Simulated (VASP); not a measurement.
# SrFeBiO2 (Cmcm) in VASP: single point with PBE

Aim: the single point of SrFeBiO2 with PBE.

Program: VASP 6.6.1. These are calculated values, not measurements. Logs are shortened: lines on timing, memory, paths and dates and some standing lists are left out, and cuts for length are marked.

## Step 1: The cell of the first run

Symmetry: Cmcm, No. 63, orthorhombic system. Conventional cell: a = 5.373 Å, b = 12.384 Å, c = 5.249 Å, α = 90.00°, β = 90.00°, γ = 90.00°. Fe (site symmetry m2m) has 5 Sr at 3.21 to 4.20 Å and 5 Bi at 3.42 to 4.08 Å and 8 O at 3.57 to 3.67 Å and 4 Fe at 3.76 Å within 4.3 Å. Within 2.8 Å of O (site symmetry 2) lie 2 Bi at 2.08 Å and 2 Sr at 2.23 Å and 4 O at 2.62 to 2.72 Å. Within 2.9 Å of Sr (site symmetry m2m) lie 4 O at 2.23 Å. Within 2.8 Å of Bi (site symmetry m2m) lie 4 O at 2.08 Å.

## Step 2: Single point, PBE

INCAR

```
SYSTEM = SrFeBiO2
PREC = Accurate
ENCUT = 520
EDIFF = 1E-7
ISMEAR = -1
SIGMA = 0.1
LREAL = .FALSE.
LASPH = .TRUE.
NELM = 60
ALGO = Normal
ISIF = 2
LWAVE = .FALSE.
LCHARG = .FALSE.
GGA = PE
NBANDS = 56
```

KPOINTS

```
regular mesh
0
G
  4 4 4
  0 0 0
```

POSCAR

```
SrFeBiO2
1.0
    5.3730180000      0.0000000000      0.0000000000
    2.6865090000     -6.1918300000      0.0000000000
    0.0000000000      0.0000000000     -5.2485810000
Fe O Sr Bi
2 4 2 2
Direct
    0.7445000000      0.5110000000      0.7500000000
    0.2555000000      0.4890000000      0.2500000000
    0.2470000000      0.0000000000      0.0000000000
    0.7530000000      0.0000000000      0.5000000000
    0.7530000000      0.0000000000      0.0000000000
    0.2470000000      0.0000000000      0.5000000000
    0.4050000000      0.1900000000      0.7500000000
    0.5950000000      0.8100000000      0.2500000000
    0.0739000000      0.8522000000      0.7500000000
    0.9261000000      0.1478000000      0.2500000000
```

Potentials or basis: VASP PAW PBE potentials, release 64 (Fe, O, Sr_sv, Bi_d).

Run with:

```console
$ cat potpaw_PBE.64/Fe/POTCAR potpaw_PBE.64/O/POTCAR potpaw_PBE.64/Sr_sv/POTCAR potpaw_PBE.64/Bi_d/POTCAR > POTCAR
$ mpirun -np 1 vasp_std > vasp.out
```

OUTCAR:

```text
SYSTEM = SrFeBiO2
   PREC = Accurate
   ENCUT = 520
   EDIFF = 1E-7
   ISMEAR = -1
   LREAL = .FALSE.
   LASPH = .TRUE.
   NELM = 60
   ISIF = 2
   GGA = PE

 ion  position               nearest neighbor table
   1  0.745  0.511  0.750-   8 3.21   8 3.21   7 3.34   7 3.34   9 3.42   9 3.42  10 3.46  10 3.46

   2  0.255  0.489  0.250-   7 3.21   7 3.21   8 3.34   8 3.34  10 3.42  10 3.42   9 3.46   9 3.46

   3  0.247  0.000  0.000-   9 2.08  10 2.08   7 2.23   8 2.23
   4  0.753  0.000  0.500-  10 2.08   9 2.08   7 2.23   8 2.23
   5  0.753  0.000  0.000-  10 2.08   9 2.08   7 2.23   8 2.23
   6  0.247  0.000  0.500-   9 2.08  10 2.08   7 2.23   8 2.23
   7  0.405  0.190  0.750-   3 2.23   4 2.23   5 2.23   6 2.23   2 3.21   2 3.21   1 3.34   1 3.34
                             9 3.40   9 3.40   8 3.52   8 3.52  10 3.76  10 3.76  10 3.76  10 3.76
   8  0.595  0.810  0.250-   3 2.23   4 2.23   5 2.23   6 2.23   1 3.21   1 3.21   2 3.34   2 3.34
                            10 3.40  10 3.40   7 3.52   7 3.52   9 3.76   9 3.76   9 3.76   9 3.76
   9  0.074  0.852  0.750-   3 2.08   6 2.08   5 2.08   4 2.08  10 3.20  10 3.20   7 3.40   7 3.40
                             1 3.42   1 3.42   2 3.46   2 3.46   8 3.76   8 3.76   8 3.76   8 3.76
  10  0.926  0.148  0.250-   4 2.08   5 2.08   3 2.08   6 2.08   9 3.20   9 3.20   8 3.40   8 3.40
                             2 3.42   2 3.42   1 3.46   1 3.46   7 3.76   7 3.76   7 3.76   7 3.76

  LATTYP: Found a base centered orthorhombic cell.
 ALAT       =     5.3730180000
 B/A-ratio  =     2.3047866209
 C/A-ratio  =     0.9768403903

  Lattice vectors:

 A1 = (   2.6865090000,   6.1918300000,   0.0000000000)
 A2 = (   2.6865090000,  -6.1918300000,   0.0000000000)
 A3 = (   0.0000000000,   0.0000000000,  -5.2485810000)

Analysis of symmetry for initial positions (statically):
=====================================================================
 Subroutine PRICEL returns:
 Original cell was already a primitive cell.

 Routine SETGRP: Setting up the symmetry group for a
 base centered orthorhombic supercell.

 Subroutine GETGRP returns: Found  8 space group operations
 (whereof  4 operations were pure point group operations)
 out of a pool of  8 trial point group operations.

The static configuration has the point symmetry C_2h.
 The point group associated with its full space group is D_2h.

Analysis of symmetry for dynamics (positions and initial velocities):
=====================================================================
 Subroutine PRICEL returns:
 Original cell was already a primitive cell.

 Routine SETGRP: Setting up the symmetry group for a
 base centered orthorhombic supercell.

 Subroutine GETGRP returns: Found  8 space group operations
 (whereof  4 operations were pure point group operations)
 out of a pool of  8 trial point group operations.

The dynamic configuration has the point symmetry C_2h.
 The point group associated with its full space group is D_2h.

 Subroutine INISYM returns: Found  8 space group operations
 (whereof  4 operations are pure point group operations),
 and found     1 'primitive' translations

----------------------------------------------------------------------------------------

                                     Primitive cell

  volume of cell :     174.6141

  direct lattice vectors                    reciprocal lattice vectors
     5.373018000  0.000000000  0.000000000     0.186115141  0.080751571  0.000000000
     2.686509000 -6.191830000  0.000000000     0.000000000 -0.161503142  0.000000000
     0.000000000  0.000000000 -5.248581000     0.000000000  0.000000000 -0.190527687

  length of vectors
     5.373018000  6.749525121  5.248581000     0.202878441  0.161503142  0.190527687

  position of ions in fractional coordinates (direct lattice)
     0.744500000  0.511000000  0.750000000
     0.255500000  0.489000000  0.250000000
     0.247000000  0.000000000  0.000000000
     0.753000000  0.000000000  0.500000000
     0.753000000  0.000000000  0.000000000
     0.247000000  0.000000000  0.500000000
     0.405000000  0.190000000  0.750000000
     0.595000000  0.810000000  0.250000000
     0.073900000  0.852200000  0.750000000
     0.926100000  0.147800000  0.250000000

  ion indices of the primitive-cell ions
   primitive index   ion index
                 1           1
                 2           2
                 3           3
                 4           4
                 5           5
                 6           6
                 7           7
                 8           8
                 9           9
                10          10

----------------------------------------------------------------------------------------

 KPOINTS: regular mesh

Automatic generation of k-mesh.
 Grid dimensions read from file:
 generate k-points for:    4    4    4

 Generating k-lattice:

  Cartesian coordinates                     Fractional coordinates (reciprocal lattice)
     0.046528785  0.020187893  0.000000000     0.250000000 -0.000000000  0.000000000
     0.000000000 -0.040375786  0.000000000     0.000000000  0.250000000  0.000000000
     0.000000000  0.000000000 -0.047631922     0.000000000  0.000000000  0.250000000

  Length of vectors
     0.050719610  0.040375786  0.047631922

  Shift w.r.t. Gamma in fractional coordinates (k-lattice)
     0.000000000  0.000000000  0.000000000

 Subroutine IBZKPT returns following result:
 ===========================================

 Found     21 irreducible k-points:

 Following reciprocal coordinates:
            Coordinates               Weight
  0.000000  0.000000  0.000000      1.000000
  0.250000  0.000000  0.000000      4.000000
  0.500000  0.000000  0.000000      2.000000
  0.000000  0.250000  0.000000      2.000000
  0.500000  0.250000  0.000000      2.000000
 -0.250000  0.250000  0.000000      4.000000
[... 13 lines left out ...]
 -0.250000  0.250000  0.500000      4.000000
  0.000000  0.500000  0.500000      1.000000
   k-points           NKPTS =     21   k-points in BZ     NKDIM =     21   number of bands    NBANDS=     56
   number of dos      NEDOS =    301   number of ions     NIONS =     10
   total plane-waves  NPLWV =  80000
   dimension x,y,z NGX =    40 NGY =   50 NGZ =   40
   dimension x,y,z NGXF=    80 NGYF=  100 NGZF=   80
   ions per type =               2   4   2   2
   NGX,Y,Z   is equivalent  to a cutoff of  12.38, 12.32, 12.67 a.u.
   NGXF,Y,Z  is equivalent  to a cutoff of  24.75, 24.63, 25.34 a.u.
 SYSTEM =  SrFeBiO2
   PREC   = accura    normal or accurate (medium, high low for compatibility)
   ISTART =      0    job   : 0-new  1-cont  2-samecut
   ICHARG =      2    charge: 1-file 2-atom 10-const
   ISPIN  =      1    spin polarized calculation?
   LNONCOLLINEAR =      F non collinear calculations
   LSORBIT =      F    spin-orbit coupling
   LASPH  =      T    aspherical Exc in radial PAW
   ENCUT  =  520.0 eV  38.22 Ry    6.18 a.u.   9.99 12.55  9.76*2*pi/ulx,y,z
   NELM   =     60;   NELMIN=  2; NELMDL= -5     # of ELM steps
   EDIFF  = 0.1E-06   stopping-criterion for ELM
   LREAL  =      F    real-space projection
   EDIFFG = 0.1E-05   stopping-criterion for IOM
   NSW    =      0    number of steps for IOM
   IBRION =     -1    ionic relax: 0-MD 1-quasi-New 2-CG
   NFREE  =      0    steps in history (QN), initial steepest desc. (CG)
   ISIF   =      2    stress and relaxation
   ISYM   =      2    0-nonsym 1-usesym 2-fastsym
   POTIM  = 0.5000    time-step for ionic-motion
   TEBEG  =    0.0;   TEEND  =   0.0 temperature during run
   PSTRESS=    0.0 pullay stress
   NELECT =      90.0000    total number of electrons
   NUPDOWN=      -1.0000    fix difference up-down
   EMIN   =  10.00;   EMAX   =-10.00  energy-range for DOS
   EFERMI =   0.00;   METHOD = LEGACY
   ISMEAR =    -1;   SIGMA  =   0.10  broadening in eV -4-tet -1-fermi 0-gaus
   EFERMI_NEDOS =   21; number of points for ismear=-14 and -15
   IALGO  =     38    algorithm
   IMIX   =      4    mixing-type and parameters
     AMIX     =   0.40;   BMIX     =  1.00
     AMIX_MAG =   1.60;   BMIX_MAG =  1.00
  volume/ion in A,a.u.               =      17.46       117.84
  Fermi-wavevector in a.u.,A,eV,Ry     =   1.312591  2.480436 23.441394  1.722894
  Thomas-Fermi vector in A             =   2.442972
   LORBIT       =      0    0 simple, 1 ext, 2 COOP (PROOUT), +10 PAW based schemes
   GGA     = PE    functional components
   LHFCALC =     F    Hartree Fock is set to
   AEXX    =    0.0000 exact exchange contribution
   IVDW    =     0    specifies the selected vdW correction
   LEPSILON=     F    determine dielectric tensor
   LRPA    =     F    only Hartree local field effects (RPA)
 non-spin polarized calculation
  energy-cutoff  :      520.00
  volume of cell :      174.61
 maximum number of plane-waves:      4728
   NGX = 19   NGY = 25   NGZ = 19

 number of electron      89.9999998 magnetization

 Free energy of the ion-electron system (eV)
  ---------------------------------------------------
  ext. energy  EPLUGINS =         0.00000000
  ---------------------------------------------------
  free energy    TOTEN  =       -47.58767406 eV

  energy without entropy =      -46.74201742  energy(sigma->0) =      -47.16484574

 E-fermi :   5.2058     XC(G=0): -10.3905

 val. band max:        5.2053511968   @ k =   0.2500   0.0000   0.2500
 cond. band min:       5.2069610811   @ k =   0.0000   0.0000   0.2500
 fundamental gap:      0.0016098843
 Fermi energy:         5.2058106850

 k-point     1 :       0.0000    0.0000    0.0000
  band No.  band energies     occupation
      1     -28.2351      2.00000
      2     -28.1153      2.00000
      3     -18.5985      2.00000
      4     -18.5200      2.00000
      5     -18.3560      2.00000
      6     -17.9707      2.00000
[... 1228 lines left out ...]
     55      10.1852      0.00000
     56      10.1852      0.00000

------------------------ aborting loop because EDIFF is reached ----------------------------------------

  FORCE on cell =-STRESS in cart. coord.  units (eV):
  Direction    XX          YY          ZZ          XY          YZ          ZX
  --------------------------------------------------------------------------------------
  -------------------------------------------------------------------------------------
  Total       28.7232156     24.9369185     33.0871119      0.0000000      0.0000000      0.0000000
  in kB      263.5508471    228.8095492    303.5919269      0.0000000      0.0000000      0.0000000
  external PRESSURE =     265.3174411 kB  Pullay stress =       0.0000000 kB

 VOLUME and BASIS-vectors are now :
 -----------------------------------------------------------------------------
  energy-cutoff  :      520.00
  volume of cell :      174.61
      direct lattice vectors                 reciprocal lattice vectors
     5.373018000  0.000000000  0.000000000     0.186115141  0.080751571  0.000000000
     2.686509000 -6.191830000  0.000000000     0.000000000 -0.161503142  0.000000000
     0.000000000  0.000000000 -5.248581000     0.000000000  0.000000000 -0.190527687

 POSITION                                       TOTAL-FORCE (eV/Angst)
 -----------------------------------------------------------------------------------
      5.37302     -3.16403     -3.93644        -0.000000      0.178070      0.000000
      2.68651     -3.02780     -1.31215         0.000000     -0.178070      0.000000
      1.32714      0.00000      0.00000        -0.026056     -0.000000      0.000000
      4.04588      0.00000     -2.62429         0.026056     -0.000000      0.000000
      4.04588      0.00000      0.00000         0.026056     -0.000000      0.000000
      1.32714      0.00000     -2.62429        -0.026056     -0.000000      0.000000
      2.68651     -1.17645     -3.93644         0.000000     -4.139549      0.000000
      5.37302     -5.01538     -1.31215         0.000000      4.139549      0.000000
      2.68651     -5.27668     -3.93644        -0.000000      6.468215      0.000000
      5.37302     -0.91515     -1.31215         0.000000     -6.468215      0.000000
 -----------------------------------------------------------------------------------
    total drift:                               -0.000000      0.000000     -0.000000

  FREE ENERGIE OF THE ION-ELECTRON SYSTEM (eV)
  ---------------------------------------------------
  free  energy   TOTEN  =       -47.5876740641 eV

  energy  without entropy=      -46.7420174164  energy(sigma->0) =      -47.16484574
```

Run time: 3.3 min. Hardware: 1 thread of Intel Xeon 6975P-C (Granite Rapids), shared host; peak memory 0.38 GiB.

What came out:

* Free energy: -47.5877 eV
* Pressure: 26.5 GPa
* Largest force: 6.468 eV/Å
* Band gap on the k mesh: zero (bands 45 and 46 overlap by 0.18 eV)

Forces in eV/Å, atoms in the order of the input:
```
Fe   0.000  0.178  0.000
Fe   0.000 -0.178  0.000
O   -0.026  0.000  0.000
O    0.026  0.000  0.000
O    0.026  0.000  0.000
O   -0.026  0.000  0.000
Sr   0.000 -4.140  0.000
Sr   0.000  4.140  0.000
Bi   0.000  6.468  0.000
Bi   0.000 -6.468  0.000
```

Levels at points of the mesh, in eV from the Fermi level:
```csv
k point,band 44,band 45,band 46,band 47,band 48,band 49
"(0.00, 0.00, 0.00)",-0.07,-0.04,0.04,0.25,1.18,1.36
"(0.50, 0.00, 0.00)",-0.17,-0.14,-0.13,0.00,0.04,1.39
"(0.00, 0.50, 0.00)",-0.11,-0.05,0.04,0.25,0.76,1.21
"(0.00, 0.00, 0.50)",-0.18,-0.15,-0.15,-0.11,-0.11,2.26
"(0.50, 0.00, 0.50)",-0.12,-0.05,-0.05,0.45,0.45,1.73
"(0.00, 0.50, 0.50)",-0.16,-0.10,-0.10,0.09,0.09,2.18
```

Caveat: the stress differs along the axes, from 23 to 30 GPa; spin-orbit coupling is left out, which moves the levels of the heavy elements; the run has no spin polarisation; forces of over 1 eV/Å act on the atoms, so gaps and moduli don't describe the material at rest. With open d or f shells a metallic result of PBE can be an artefact of self-interaction; +U or a hybrid may open a gap.
